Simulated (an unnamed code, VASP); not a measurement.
Two plane-wave programs on Al3GaAs4

```
Al Ga As
1.0
    -4.04440    0.00000    0.00000
     0.00000   -0.00096   -6.65180
     0.00000   -7.00292   -0.00101
Al Ga As
3 1 4
Direct
  0.50000 0.99947 0.16699
  0.00000 0.00004 0.66653
  0.00000 0.49876 0.33289
  0.50000 0.49858 0.83355
  0.50000 0.62523 0.16771
  0.00000 0.62565 0.66563
  0.00000 0.12492 0.33317
  0.50000 0.12335 0.83353
```

Alike in both runs: functional PBE; k mesh 10 × 6 × 6; occupations gaussian, width 0.01 eV; no spin polarisation.

The unnamed code relaxed the structure, and its values are those at the end. VASP's run is a single point on that final structure, the one shown.

|  | VASP | unnamed code |
| --- | --- | --- |
| version | VASP 6.6.1 | unnamed code |
| potentials or method | VASP PAW PBE potentials, release 64 (Al, Ga_d, As) | scalar-relativistic, plane waves, PAW |
| plane-wave cutoff (eV) | 520 | 420 |
| valence electrons in the cell | 42 | 82 |

|  | VASP | unnamed code | unnamed code less VASP |
| --- | --- | --- | --- |
| gap on the k mesh at the Fermi level (eV) | 1.06 | 1.06 | +0.002 |
| least direct gap on the mesh (eV) | 1.06 | 1.06 | +0.002 |
| pressure (GPa) | 0.2 | 0.0 | -0.16 |

VASP's potentials hold 42 valence electrons a cell and the unnamed code's 82, so a difference there can come from the potentials and not from the codes.

Time and hardware:

- unnamed code: 6.5 min of wall time on 1 thread of an Intel Xeon Platinum 8488C (Sapphire Rapids), started by `dft run input.yaml --threads 1 --pin off --max-ram 2560MiB --backend cpu --events-out ev --progress --plain --runs-dir out`.

Each time is that of a single run on a shared host, so it is rough. The unnamed code's time covers its whole relaxation, of 4 steps. The unnamed code was a development build. These times show the scale of the cost.
